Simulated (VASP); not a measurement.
# Ba16C (a cell with a defect) in VASP: single point with PBE

Aim: the single point of Ba16C (a cell with a defect) with PBE.

Program: VASP 6.6.1. These are calculated values, not measurements. Logs are shortened: lines on timing, memory, paths and dates and some standing lists are left out, and cuts for length are marked.

**1. The cell of the first run**

The cell holds a defect, 17 atoms: a = 10.040 Å, b = 10.040 Å, c = 10.040 Å, α = 90.00°, β = 90.00°, γ = 90.00°.

**2. Single point, PBE**

Contents of INCAR:

```
  ALGO = Normal
  EDIFF = 1E-6
  ENCUT = 520
  GGA = PE
  ISIF = 2
  ISMEAR = 0
  LASPH = True
  LCHARG = False
  LREAL = Auto
  LWAVE = False
  NBANDS = 96
  NELM = 80
  PREC = Accurate
  SIGMA = 0.15
```

Contents of KPOINTS:

```
k-points
0
Gamma
  2 2 2
```

Contents of POSCAR:

```
Ba16C
1.0
   10.0400000000      0.0000000000      0.0000000000
    0.0000000000     10.0400000000      0.0000000000
    0.0000000000      0.0000000000     10.0400000000
Ba C
16 1
Direct
    0.0011844622      0.0131594622      0.0036734064
    0.5015950199     -0.0088257968     -0.0110042829
    0.0016017928      0.4965318725      0.0045149402
    0.0011953187      0.0132013944      0.4954865538
    0.2296921315      0.2219143426      0.2496455179
    0.5011863546      0.5056911355      0.0118809761
    0.5015962151     -0.0088250996      0.5102471116
    0.7733956175      0.2221075697      0.2496383466
    0.0016073705      0.4965547809      0.4947313745
    0.2353102590      0.7718512948      0.2496166335
    0.2624698207      0.2615286853      0.7496184263
    0.5011873506      0.5056933267      0.4873542829
    0.7672323705      0.7711827689      0.2496164343
    0.7403287849      0.2618980080      0.7496130478
    0.2484327689      0.7445014940      0.7496121514
    0.7543710159      0.7440765936      0.7496086653
    0.0015315737      0.0926774900      0.2496141434
```

Potentials or basis: VASP PAW PBE potentials, release 64 (Ba_sv, C).

Command:

```sh
$ cat potpaw_PBE.64/Ba_sv/POTCAR potpaw_PBE.64/C/POTCAR > POTCAR
$ mpirun -np 1 vasp_std > vasp.out
```

OUTCAR:

```text
EDIFF = 1E-6
   ENCUT = 520
   GGA = PE
   ISIF = 2
   ISMEAR = 0
   LASPH = True
   LREAL = Auto
   NELM = 80
   PREC = Accurate

 ion  position               nearest neighbor table
   1  0.001  0.013  0.004-  17 2.60   8 3.97   5 3.97  10 4.18  13 4.19  14 4.43  11 4.43  15 4.47
                            16 4.47
   2  0.502  0.991  0.989-  15 4.29  16 4.29  13 4.34  10 4.34  11 4.35  14 4.35   5 4.43   8 4.44

   3  0.002  0.497  0.005-  16 4.35  15 4.35   8 4.35   5 4.35  11 4.36  14 4.36  13 4.38  10 4.38
[... 23 lines left out ...]
  15  0.248  0.745  0.750-   7 4.29   2 4.29   9 4.35   3 4.35  12 4.37   6 4.37   1 4.47   4 4.47

  16  0.754  0.744  0.750-   7 4.29   2 4.29   9 4.35   3 4.35  12 4.37   6 4.37   1 4.47   4 4.47

  17  0.002  0.093  0.250-   4 2.59   1 2.60   5 2.63   8 2.63

  LATTYP: Found a simple cubic cell.
 ALAT       =    10.0400000000

  Lattice vectors:

 A1 = (  10.0400000000,   0.0000000000,   0.0000000000)
 A2 = (   0.0000000000,  10.0400000000,   0.0000000000)
 A3 = (   0.0000000000,   0.0000000000,  10.0400000000)

Analysis of symmetry for initial positions (statically):
=====================================================================
 Subroutine PRICEL returns:
 Original cell was already a primitive cell.

 Routine SETGRP: Setting up the symmetry group for a
 simple cubic supercell.

 Subroutine GETGRP returns: Found  1 space group operations
 (whereof  1 operations were pure point group operations)
 out of a pool of 48 trial point group operations.

The static configuration has the point symmetry C_1 .

Analysis of symmetry for dynamics (positions and initial velocities):
=====================================================================
 Subroutine PRICEL returns:
 Original cell was already a primitive cell.

 Routine SETGRP: Setting up the symmetry group for a
 simple cubic supercell.

 Subroutine GETGRP returns: Found  1 space group operations
 (whereof  1 operations were pure point group operations)
 out of a pool of 48 trial point group operations.

The dynamic configuration has the point symmetry C_1 .

 Subroutine INISYM returns: Found  1 space group operations
 (whereof  1 operations are pure point group operations),
 and found     1 'primitive' translations

----------------------------------------------------------------------------------------

[... 110 lines left out ...]
   NFREE  =      0    steps in history (QN), initial steepest desc. (CG)
   ISIF   =      2    stress and relaxation
   ISYM   =      2    0-nonsym 1-usesym 2-fastsym
   POTIM  = 0.5000    time-step for ionic-motion
   TEBEG  =    0.0;   TEEND  =   0.0 temperature during run
   PSTRESS=    0.0 pullay stress
   NELECT =     164.0000    total number of electrons
   NUPDOWN=      -1.0000    fix difference up-down
   EMIN   =  10.00;   EMAX   =-10.00  energy-range for DOS
   EFERMI =   0.00;   METHOD = LEGACY
   ISMEAR =     0;   SIGMA  =   0.15  broadening in eV -4-tet -1-fermi 0-gaus
   EFERMI_NEDOS =   21; number of points for ismear=-14 and -15
   IALGO  =     38    algorithm
   IMIX   =      4    mixing-type and parameters
     AMIX     =   0.40;   BMIX     =  1.00
     AMIX_MAG =   1.60;   BMIX_MAG =  1.00
  volume/ion in A,a.u.               =      59.53       401.74
  Fermi-wavevector in a.u.,A,eV,Ry     =   0.892529  1.686635 10.838513  0.796608
  Thomas-Fermi vector in A             =   2.014490
   LORBIT       =      0    0 simple, 1 ext, 2 COOP (PROOUT), +10 PAW based schemes
   GGA     = PE    functional components
   LHFCALC =     F    Hartree Fock is set to
   AEXX    =    0.0000 exact exchange contribution
   IVDW    =     0    specifies the selected vdW correction
   LEPSILON=     F    determine dielectric tensor
   LRPA    =     F    only Hartree local field effects (RPA)
 non-spin polarized calculation
 Gauss-broadening in eV      SIGMA  =   0.15
  energy-cutoff  :      520.00
  volume of cell :     1012.05
 maximum number of plane-waves:     27278
 NGX is ok and might be reduce to    80

 number of electron     163.9999997 magnetization

 Free energy of the ion-electron system (eV)
  ---------------------------------------------------
  ext. energy  EPLUGINS =         0.00000000
  ---------------------------------------------------
  free energy    TOTEN  =       -37.75450369 eV

  energy without entropy =      -37.56631346  energy(sigma->0) =      -37.66040858

 E-fermi :   1.6661     XC(G=0):  -7.4202

 val. band max:        1.6654792231   @ k =   0.5000   0.5000   0.0000
 cond. band min:       1.7021493194   @ k =   0.0000   0.5000   0.0000
 fundamental gap:      0.0366700963
 Fermi energy:         1.6661270998

 k-point     1 :       0.0000    0.0000    0.0000
  band No.  band energies     occupation
      1     -27.3392      2.00000
      2     -27.3324      2.00000
      3     -27.2933      2.00000
      4     -27.2831      2.00000
      5     -27.2677      2.00000
      6     -27.2600      2.00000
[... 765 lines left out ...]
     93       2.1413      0.00001
     94       2.2108      0.00000
 [bands above 94 left out]

------------------------ aborting loop because EDIFF is reached ----------------------------------------

  FORCE on cell =-STRESS in cart. coord.  units (eV):
  Direction    XX          YY          ZZ          XY          YZ          ZX
  --------------------------------------------------------------------------------------
  -------------------------------------------------------------------------------------
  Total        1.6904226      0.2709364      2.4669247      0.0038913     -0.0023492      0.0002790
  in kB        2.6761148      0.4289205      3.9053983      0.0061603     -0.0037191      0.0004417
  external PRESSURE =       2.3368112 kB  Pullay stress =       0.0000000 kB

 VOLUME and BASIS-vectors are now :
 -----------------------------------------------------------------------------
  energy-cutoff  :      520.00
  volume of cell :     1012.05
      direct lattice vectors                 reciprocal lattice vectors
    10.040000000  0.000000000  0.000000000     0.099601594  0.000000000  0.000000000
     0.000000000 10.040000000  0.000000000     0.000000000  0.099601594  0.000000000
     0.000000000  0.000000000 10.040000000     0.000000000  0.000000000  0.099601594

 POSITION                                       TOTAL-FORCE (eV/Angst)
 -----------------------------------------------------------------------------------
      0.01189      0.13212      0.03688         0.000361     -0.070188     -0.193228
      5.03601      9.95139      9.92952        -0.000068      0.002034      0.005279
      0.01608      4.98518      0.04533         0.000072      0.000287      0.001879
      0.01200      0.13254      4.97469         0.000600     -0.071693      0.198090
      2.30611      2.22802      2.50644         0.156598      0.097366     -0.000942
      5.03191      5.07714      0.11929        -0.000126     -0.003262      0.003971
[... 9 lines left out ...]
      7.57388      7.47053      7.52607         0.003882      0.004980     -0.000321
      0.01538      0.93048      2.50613         0.002479     -0.034794     -0.004718
 -----------------------------------------------------------------------------------
    total drift:                                0.005639     -0.002398     -0.000709

  FREE ENERGIE OF THE ION-ELECTRON SYSTEM (eV)
  ---------------------------------------------------
  free  energy   TOTEN  =       -37.7545036882 eV

  energy  without entropy=      -37.5663134637  energy(sigma->0) =      -37.66040858
```

OSZICAR:

```text
N       E                     dE             d eps       ncg     rms          rms(c)
DAV:   1     0.144957395689E+04    0.14496E+04   -0.66223E+04  1536   0.141E+03
DAV:   2     0.868246235944E+02   -0.13627E+04   -0.13435E+04  2088   0.286E+02
DAV:   3    -0.406002185317E+02   -0.12742E+03   -0.12491E+03  1984   0.909E+01
DAV:   4    -0.463748558389E+02   -0.57746E+01   -0.56567E+01  2368   0.136E+01
DAV:   5    -0.465834023859E+02   -0.20855E+00   -0.20485E+00  2056   0.235E+00    0.145E+01
DAV:   6    -0.391710550891E+02    0.74123E+01   -0.87004E+01  1912   0.104E+01    0.994E+00
DAV:   7    -0.381805041990E+02    0.99055E+00   -0.18882E+01  1912   0.476E+00    0.529E+00
DAV:   8    -0.379360328477E+02    0.24447E+00   -0.18289E+00  1872   0.215E+00    0.284E+00
DAV:   9    -0.378343671358E+02    0.10167E+00   -0.22729E+00  1992   0.211E+00    0.201E+00
DAV:  10    -0.377507952689E+02    0.83572E-01   -0.70536E-01  1936   0.979E-01    0.365E-01
DAV:  11    -0.377540497113E+02   -0.32544E-02   -0.46535E-02  2000   0.283E-01    0.256E-01
DAV:  12    -0.377562511163E+02   -0.22014E-02   -0.27858E-02  1920   0.225E-01    0.260E-01
DAV:  13    -0.377545823152E+02    0.16688E-02   -0.19042E-02  1952   0.136E-01    0.846E-02
DAV:  14    -0.377544871561E+02    0.95159E-04   -0.17897E-03  1872   0.581E-02    0.192E-02
DAV:  15    -0.377545073672E+02   -0.20211E-04   -0.32973E-04  1928   0.243E-02    0.158E-02
DAV:  16    -0.377545034622E+02    0.39050E-05   -0.35791E-05  1520   0.728E-03    0.480E-03
DAV:  17    -0.377545036882E+02   -0.22592E-06   -0.44384E-06  1384   0.318E-03
   1 F= -.37754504E+02 E0= -.37660409E+02  d E =-.188190E+00
```

It took 25 min on 1 thread of Intel Xeon Platinum 8259CL at 2.50GHz (Skylake/Cascade Lake), shared host; peak memory 1.2 GiB.

Results:

```
Free energy            : -37.7545 eV
Pressure               : 0.2 GPa
Largest force          : 0.211 eV/Å
Band gap on the k mesh : zero (bands 82 and 83 overlap by 0.41 eV)
```

Forces in eV/Å, atoms in the order of the input:
```
Ba   0.000 -0.070 -0.193
Ba   0.000  0.002  0.005
Ba   0.000  0.000  0.002
Ba   0.001 -0.072  0.198
Ba   0.157  0.097 -0.001
Ba   0.000 -0.003  0.004
Ba  -0.001  0.002 -0.004
Ba  -0.158  0.098  0.000
Ba   0.000  0.001 -0.002
Ba   0.008 -0.011  0.000
Ba  -0.005 -0.002  0.001
Ba   0.000 -0.003 -0.004
Ba  -0.008 -0.010  0.001
Ba   0.004 -0.003  0.000
Ba  -0.004  0.004  0.000
Ba   0.004  0.005  0.000
C    0.002 -0.035 -0.005
```

Stress tensor (GPa, compression positive):
```
0.27 0.00 0.00
0.00 0.04 0.00
0.00 0.00 0.39
```

Caveat: spin-orbit coupling is left out, which moves the levels of the heavy elements.

The gap in the log of VASP goes by the Fermi energy; the results here count the filled bands.